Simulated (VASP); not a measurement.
**F: electric field gradients with PBE**

The system is F.

```
CELL_PARAMETERS angstrom
0.00000 1.69408 1.69408
1.69408 0.00000 1.69408
1.69408 1.69408 0.00000
ATOMIC_POSITIONS crystal
F 0.00000 0.00000 0.00000
```

This cell differs from its parent crystal: volume scaled by 0.96.

```
Program                : VASP 6.6.1
Task                   : electric field gradients
Functional             : PBE
Potentials or basis    : VASP PAW PBE potentials, release 64 (F)
Cutoff                 : 520 eV
k mesh                 : 16 × 16 × 16
Occupations            : fermi-dirac, width 0.05 eV
Spin                   : no spin polarisation
Dipole correction      : no
Further INCAR settings : ALGO = Normal; EDIFF = 1e-08; NBANDS = 10
```

```json
{"Pressure": "1.7 GPa"}
```

Levels at points of the mesh, in eV from the Fermi level:
| k point | band 1 | band 2 | band 3 | band 4 | band 5 | band 6 | band 7 | band 8 | band 9 |
| --- | --- | --- | --- | --- | --- | --- | --- | --- | --- |
| (0.00, 0.00, 0.00) | -21.89 | 0.57 | 0.57 | 0.57 | 14.13 | 35.69 | 35.69 | 35.69 | 39.74 |
| (0.50, 0.00, 0.00) | -20.15 | -4.13 | 0.14 | 0.14 | 20.94 | 22.34 | 33.54 | 33.54 | 38.12 |
| (0.50, 0.50, 0.00) | -19.62 | -3.55 | -0.81 | -0.81 | 19.19 | 24.55 | 25.95 | 36.81 | 36.81 |

Run time: 19 s on 1 thread of Intel Xeon 6975P-C, with other jobs on the host, peak memory 0.12 GiB.

Caveat: without QUAD_EFG the Cq values of the log hold for a quadrupole moment of 1 mb, not for the nuclei; an odd number of electrons without spin polarisation forces a metal; a magnetic or distorted state may lie lower.
